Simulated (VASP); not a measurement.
The system is Cs, in a box.

```
Cs
1.0
    10.50000    0.00000    0.00000
     0.00000   11.00000    0.00000
     0.00000    0.00000   11.50000
Cs
1
Direct
  0.50000 0.50455 0.50000
```

Base run:

```yaml
Program: VASP 6.6.1
Functional: revPBE
Dispersion: D3(BJ)
Potentials_or_basis: VASP PAW PBE potentials, release 64 (Cs_sv)
Cutoff: 400 eV
k_mesh: 1 × 1 × 1
Occupations: gaussian, width 0.005 eV
Spin: collinear spin
Starting_moments: "[0.5] μB"
```

Its results: gap between the frontier levels 0.63 eV; net moment 1.00 μB per cell.

Q: After a change of settings the same cell gave: gap between the frontier levels 0.76 eV; net moment 1.00 μB per cell. Which change was it?
A. functional from revPBE to HSE06; further incar settings from ALGO = Normal; EDIFF = 1e-06; NBANDS = 14; NELMDL = -8 to ALGO = Normal; EDIFF = 1e-06; NBANDS = 14
B. functional from revPBE to RPBE; dispersion from D3(BJ) to none
C. functional from revPBE to PBE

A: C.

Caveats: spin-orbit coupling is left out, which moves the levels of the heavy elements.

Run times: 7 timed runs behind this took 98 s to 7.2 min of wall time each (median 1.8 min), on one MPI rank of AMD EPYC 9R45 (Zen 5). For example: revPBE+D3(BJ) single point, 98 s; HSE06+D3(BJ) single point, 7.2 min. Each time covers all that its run computed. The hosts were shared, so the times are rough.
